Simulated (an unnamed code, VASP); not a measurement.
# CuO: VASP beside the unnamed code

```xyz
4
Lattice="2.3102 -1.6882 0.0000 2.3102 1.6882 0.0000 -0.8385 0.0000 4.9895" Properties=species:S:1:pos:R:3 pbc="T T T"
Cu    0.7358   -0.8441    2.4948
Cu    1.1551    0.8441    0.0000
O     1.6813    0.2755    3.7421
O     2.1006   -0.2755    1.2474
```

Change from the starting cell: volume scaled by 0.96.

Alike in both runs: task single point; functional LDA; k mesh 10 × 10 × 5; occupations fermi-dirac, width 0.05 eV; no spin polarisation.

|  | VASP | unnamed code |
| --- | --- | --- |
| version | VASP 6.6.1 | unnamed code |
| potentials or method | VASP PAW LDA potentials, release 64 (Cu, O), cutoff 520 eV | all-electron LAPW, scalar-relativistic |

|  | VASP | unnamed code | unnamed code less VASP |
| --- | --- | --- | --- |
| gap on the k mesh at the Fermi level (eV) | none | none | - |
| pressure (GPa) | -1.4 | -2.1 | -0.74 |
| traceless stress, the component that is largest in VASP (GPa) | 1.88 | 2.24 | +0.353 |
| rms of the force components (eV/Å) | 0.120 | 0.137 | +0.0168 |

LDA's correlation is that of Perdew and Zunger in VASP and of Perdew and Wang (1992) in the unnamed code. Atom by atom the forces differ by 0.017 eV/Å (rms over components). A gap of «none» marks a metal or a gap that the smearing closes. The unnamed code ran all-electron here, and VASP with PAW potentials.

Run times:

|  | VASP | unnamed code |
| --- | --- | --- |
| wall time | not given | 42 s |
| run on | 1 core | 2 threads |
| processor | Intel Xeon Platinum 8488C (Sapphire Rapids) | Arm Neoverse V2 |
| launch command | `mpirun -np 1 vasp_std > vasp.out` | `dft run input.yaml --threads 2 --pin off --max-ram 6144MiB --backend cpu --events-out ev --progress --plain --runs-dir out` |

Each run was timed once on a host shared with other jobs, which can slow it. A run may also have computed things that aren't shown. The unnamed code was a development build.
